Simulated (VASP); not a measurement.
Set up this calculation in VASP 6.6.1, as the native input.

- Task: single point
- Functional: PBE
- Potentials or basis: VASP PAW PBE potentials, release 64 (La)
- Cutoff: 520 eV
- k mesh: 12 × 12 × 11
- Occupations: fermi-dirac, width 0.08 eV
- Spin: no spin polarisation
- Dipole correction: no
- Further INCAR settings: ALGO = Normal; EDIFF = 1e-06; NBANDS = 12

The structure of La lies in POSCAR:

```
La
1.0
    3.4913801560      0.0000000000      0.0000000000
   -1.7456900780      3.0236239094      0.0000000000
    0.0000000000      0.0000000000      3.4769884581
La
1
Direct
    0.0000000000      0.0000000000      0.0000000000
```

This isn't the form of La at room conditions, which is double hcp.

The input as run:

INCAR

```
ALGO = Normal ; EDIFF = 1E-6
ENCUT = 520 ; GGA = PE
ISIF = 2 ; ISMEAR = -1
LASPH = T ; LCHARG = F
LREAL = F ; LWAVE = F
NBANDS = 12 ; NELM = 60
PREC = Accurate ; SIGMA = 0.08
```

KPOINTS

```
k-points
0
Gamma
  12 12 11
```

Potentials or basis: VASP PAW PBE potentials, release 64 (La).

Launch:

```console
$ cat potpaw_PBE.64/La/POTCAR > POTCAR
$ mpirun -np 1 vasp_std > vasp.out
```

It gave:

```
Pressure               : 0.2 GPa
Band gap on the k mesh : zero (an odd number of electrons rules out a gap without spin polarisation)
```

Caveat: spin-orbit coupling is left out, which moves the levels of the heavy elements.

Run time: 110 s on 1 thread of Oxide Virtual Turin-like Processor, on a shared host, peak memory 0.17 GiB.
